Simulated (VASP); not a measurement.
GaN: single point with PBE-based screened hybrid with 15 % exact exchange

Crystal: GaN.

```
CELL_PARAMETERS angstrom
0.00000 2.25350 2.25350
2.25350 0.00000 2.25350
2.25350 2.25350 0.00000
ATOMIC_POSITIONS crystal
Ga 0.00000 0.00000 0.00000
N 0.75000 0.75000 0.75000
```

```
Program                            : VASP 6.6.1
Task                               : single point
Functional                         : PBE-based screened hybrid with 15 % exact exchange
Potentials or basis                : VASP PAW PBE potentials, release 64 (Ga_d, N)
Cutoff                             : 520 eV
k mesh                             : 4 × 4 × 4
Occupations                        : gaussian, width 0.01 eV
Spin                               : no spin polarisation
Dipole correction                  : no
Grid for exact exchange (PRECFOCK) : Normal
Share of exact exchange            : 0.15
Further INCAR settings             : ALGO = Normal; EDIFF = 1e-06; NBANDS = 16
Screening parameter                : 0.20787 1/Å
```

```yaml
Pressure: 1.2 GPa
Band_gap_on_the_k_mesh: 2.47 eV
```

Levels at points of the mesh, in eV from the valence-band top:
```tsv
k point	band 6	band 7	band 8	band 9	band 10	band 11	band 12	band 13
(0.00, 0.00, 0.00)	-14.43	0.00	0.00	0.00	2.47	11.24	11.24	11.24
(0.50, 0.00, 0.00)	-12.94	-7.36	-1.01	-1.01	5.49	9.74	11.26	11.26
(0.50, 0.50, 0.00)	-12.43	-6.40	-2.83	-2.83	3.98	7.53	12.82	15.19
```

It took 4.1 min on 1 thread of Intel(R) Xeon(R) Processor (Emerald Rapids) (shared host), peak memory 0.25 GiB.

Caveat: the k points lie up to 0.60 Å⁻¹ apart; the PAW data sets were made with another functional, which shifts forces and pressure a little.
